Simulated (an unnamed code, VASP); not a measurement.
## One calculation of Al2O3, two programs

Contents of INCAR:

```
ALGO     = Normal         # electronic algorithm
DIPOL    = 0.5 0.5 0.500
EDIFF    = 1E-6           # SCF threshold, eV
ENCUT    = 520            # plane-wave cutoff, eV
GGA      = PE             # functional
GGA_COMPAT= False        
IDIPOL   = 3            
ISIF     = 2              # what is computed and relaxed
ISMEAR   = 0              # smearing method
LASPH    = True           # aspherical terms in the spheres
LCHARG   = False          # write CHGCAR
LDIPOL   = True         
LREAL    = False          # projectors in reciprocal space
LWAVE    = False          # write WAVECAR
NBANDS   = 64             # bands
NELM     = 120            # most SCF steps
NELMDL   = -8           
PREC     = Accurate       # precision mode
SIGMA    = 0.03           # smearing width, eV
```

KPOINTS

```
k-points
0
Gamma
  6 6 1
```

File POSCAR:

```
Al2O3
1.0
    4.8111003656      0.0000000000      0.0000000000
   -2.4055501828      4.1665351368      0.0000000000
    0.0000000000      0.0000000000     28.7337764630
Al O
8 12
Direct
    0.3333333333      0.6666666667      0.3828247225
    1.0000000000      0.0000000000      0.4160769917
    0.6666666667      0.3333333333      0.4260867087
    0.3333333333      0.6666666667      0.4929106220
    0.0000000000      0.0000000000      0.5070894549
    0.6666666667      0.3333333333      0.5739131727
    0.3333333333      0.6666666667      0.5839232379
    0.0000000000      0.0000000000      0.6171752775
    0.6817960894      0.0255182558      0.3859535051
    0.9744817442      0.6562778336      0.3859535051
    0.3437221664      0.3182039106      0.3859535051
    1.0026621547      0.3128365454      0.4613199650
    0.6871634546      0.6898256093      0.4613199650
    0.3101743907     -0.0026621547      0.4613199650
    0.3306711546      0.3538303062      0.5386802042
    0.6461696938      0.9768408484      0.5386802042
    0.0231591516      0.6693288454      0.5386802042
    0.6515378187      0.6411486165      0.6140465460
    0.3588513835      0.0103892022      0.6140465460
    0.9896107978      0.3484621813      0.6140465460
```

Input for the unnamed code:

```yaml
crystal:
  lattice:
    - [4.8111003656, 0.0, 0.0]
    - [-2.4055501828, 4.1665351368, 0.0]
    - [0.0, 0.0, 28.733776463]
  atoms:
    - { symbol: Al, position: [0.3333333333, 0.6666666667, 0.3828247225] }
    - { symbol: O, position: [0.6817960894, 0.0255182558, 0.3859535051] }
    - { symbol: O, position: [0.9744817442, 0.6562778336, 0.3859535051] }
    - { symbol: O, position: [0.3437221664, 0.3182039106, 0.3859535051] }
    - { symbol: Al, position: [1.0, 0.0, 0.4160769917] }
    - { symbol: Al, position: [0.6666666667, 0.3333333333, 0.4260867087] }
    - { symbol: O, position: [1.0026621547, 0.3128365454, 0.461319965] }
    - { symbol: O, position: [0.6871634546, 0.6898256093, 0.461319965] }
    - { symbol: O, position: [0.3101743907, -0.0026621547, 0.461319965] }
    - { symbol: Al, position: [0.3333333333, 0.6666666667, 0.492910622] }
    - { symbol: Al, position: [0.0, 0.0, 0.5070894549] }
    - { symbol: O, position: [0.3306711546, 0.3538303062, 0.5386802042] }
    - { symbol: O, position: [0.6461696938, 0.9768408484, 0.5386802042] }
    - { symbol: O, position: [0.0231591516, 0.6693288454, 0.5386802042] }
    - { symbol: Al, position: [0.6666666667, 0.3333333333, 0.5739131727] }
    - { symbol: Al, position: [0.3333333333, 0.6666666667, 0.5839232379] }
    - { symbol: O, position: [0.6515378187, 0.6411486165, 0.614046546] }
    - { symbol: O, position: [0.3588513835, 0.0103892022, 0.614046546] }
    - { symbol: O, position: [0.9896107978, 0.3484621813, 0.614046546] }
    - { symbol: Al, position: [0.0, 0.0, 0.6171752775] }
basis:
  ecutwfc: 420
kpoints:
  mp_grid: { grid: [6, 6, 1] }
hamiltonian:
  xc: pbe
  pseudopotentials: { kind: paw, paw: { folder: soft_1 } }
scf:
  occupations: { method: gaussian, width: 0.03 }
  n_extra_bands: 12
  max_iter: 160
output:
  forces: true
  eigenvalues: true
efield:
  axis: 3
  dipole_correction: true
```

Alike in both runs: task single point; functional PBE; k mesh 6 × 6 × 1; occupations gaussian, width 0.03 eV; no spin polarisation.

|  | VASP | unnamed code |
| --- | --- | --- |
| version | VASP 6.6.1 | unnamed code |
| potentials or method | VASP PAW PBE potentials, release 64 (Al, O), cutoff 520 eV | scalar-relativistic, plane waves, PAW |
| valence electrons in the cell | 96 | 96 |

```tsv
	VASP	unnamed code	unnamed code less VASP
gap on the k mesh at the Fermi level (eV)	4.74	4.74	-0.001
least direct gap on the mesh (eV)	4.75	4.75	-0.002
rms of the force components (eV/Å)	0.013	0.001	-0.0121
```

Run times:

|  | unnamed code | VASP |
| --- | --- | --- |
| wall time | 5.5 s | not given |
| run on | 4 threads | 1 core |
| processor | Intel Xeon 6975P-C (Granite Rapids) | virtual AMD Turin |
| launch command | `dft run input.yaml --threads 4 --pin off --max-ram 12288MiB --backend cpu --events-out ev --progress --plain --runs-dir out` | `mpirun -np 1 vasp_std > vasp.out` |

Each time is that of a single run on a shared host, so it is rough. A run may also have computed things that aren't shown. The unnamed code was a development build. These times show the scale of the cost.
